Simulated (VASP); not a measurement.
Here is a VASP 6.6.1 calculation.

The input INCAR:

```
SYSTEM = ZnO
PREC = Accurate
ENCUT = 520
EDIFF = 1E-6
ISMEAR = 0
SIGMA = 0.02
LREAL = .FALSE.
LASPH = .TRUE.
NELM = 120
ALGO = Normal
ISIF = 2
LWAVE = .FALSE.
LCHARG = .FALSE.
LDIPOL = .TRUE.
IDIPOL = 3
DIPOL = 0.5 0.5 0.500
GGA = PE
IVDW = 12
NBANDS = 16
GGA_COMPAT = .FALSE.
NELMDL = -8
```

File KPOINTS:

```
regular mesh
0
G
  9 9 1
  0 0 0
```

The input POSCAR:

```
ZnO
1.0
    3.1080000000      0.0000000000      0.0000000000
   -1.5540000000      2.6916069549      0.0000000000
    0.0000000000      0.0000000000     28.0000000000
Zn O
1 1
Direct
    0.3333333333      0.6666666667      0.5101964286
    0.6666666667      0.3333333333      0.4898035714
```

Potentials or basis: VASP PAW PBE potentials, release 64 (Zn, O).

The run is started by

```console
$ cat potpaw_PBE.64/Zn/POTCAR potpaw_PBE.64/O/POTCAR > POTCAR
$ mpirun -np 1 vasp_std > vasp.out
```

Question: What does it give for the largest force?

Answer: 1.384 eV/Å.

Question: Estimate the dispersion energy per atom.

Answer: -0.090 eV.

Question: Predict the band gap on the k mesh.

Answer: 1.02 eV.

Forces on the atoms (eV/Å):
```
Zn   0.000  0.000 -1.384
O    0.000  0.000  1.384
```

Cost: the PBE+D3(BJ) single point behind this (2 atoms in its input) needed 57 s (wall time) on one MPI rank of Intel Xeon 8481C. The host was shared, so the time is rough.
